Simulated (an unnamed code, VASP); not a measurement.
**Si in VASP and in the unnamed code**

INCAR

```
  PREC = Accurate
  ENCUT = 600
  EDIFF = 1E-7
  ISMEAR = 0
  SIGMA = 0.1
  LREAL = F
  LASPH = T
  NELM = 100
  ALGO = Normal
  ISIF = 3
  LWAVE = F
  LCHARG = F
  GGA = PE
  IBRION = 2
  NSW = 90
  EDIFFG = -0.04
```

Contents of KPOINTS:

```
Automatic mesh
0
Gamma
  6 6 6
```

File POSCAR:

```
Si
1.0
   -2.6183379600      2.6183379600      2.6183379600
    2.6183379600     -2.6183379600      2.6183379600
    2.6183379600      2.6183379600     -2.6183379600
Si
3
Direct
    0.0000000000      0.5000000000      0.5000000000
    0.5000000000      0.0000000000      0.5000000000
    0.5000000000      0.5000000000      0.0000000000
```

Input for the unnamed code:

```yaml
crystal:
  lattice:
    - [-2.61833796, 2.61833796, 2.61833796]
    - [2.61833796, -2.61833796, 2.61833796]
    - [2.61833796, 2.61833796, -2.61833796]
  atoms:
    - { symbol: Si, position: [0.0, 0.5, 0.5] }
    - { symbol: Si, position: [0.5, 0.0, 0.5] }
    - { symbol: Si, position: [0.5, 0.5, 0.0] }
basis:
  ecutwfc: 420
kpoints:
  mp_grid: { grid: [6, 6, 6] }
hamiltonian:
  xc: pbe
scf:
  occupations: { method: gaussian, width: 0.1 }
  lower_state_search: "off"
output:
  forces: true
  stress: true
  eigenvalues: true
relax:
  adjacent_minimum: "off"
  f_tol: 0.04
  max_steps: 70
  cell: { stress_tol: 0.4 }
```

Alike in both runs: task relaxation of cell and atoms; functional PBE; k mesh 6 × 6 × 6; occupations gaussian, width 0.1 eV; no spin polarisation.

|  | VASP | unnamed code |
| --- | --- | --- |
| version | VASP 6.6.1 | unnamed code |
| potentials or method | VASP PAW PBE potentials, release 64 (Si), cutoff 600 eV | scalar-relativistic, plane waves, PAW |
| valence electrons in the cell | 12 | 12 |

|  | VASP | unnamed code | unnamed code less VASP |
| --- | --- | --- | --- |
| gap on the k mesh at the Fermi level, each at its own relaxed structure (eV) | none | none | - |
| relaxed volume (Å³/atom) | 18.87 | 18.88 | +0.006 |
| relaxed cell length with the largest relative difference (Å) | 4.190 | 4.190 | +0.0004 |

A gap of «none» marks a metal or a gap that the smearing closes.

Noted on VASP's run: the volume moved by over 15 %.

Cost of the runs:

|  | VASP | unnamed code |
| --- | --- | --- |
| wall time | not given | 8.2 s |
| run on | 1 core | 1 thread |
| processor | Intel Xeon Platinum 8259CL (Skylake/Cascade Lake) | Intel Xeon Platinum 8259CL (Skylake/Cascade Lake) |
| launch command | `mpirun -np 1 vasp_std > vasp.out` | `dft run input.yaml --threads 1 --pin off --max-ram 2560MiB --backend cpu --events-out ev --progress --plain --runs-dir out` |

Each time is that of a single run on a host shared with other jobs, which can slow it. The unnamed code's time covers its whole relaxation, of 6 steps. The unnamed code was a development build.
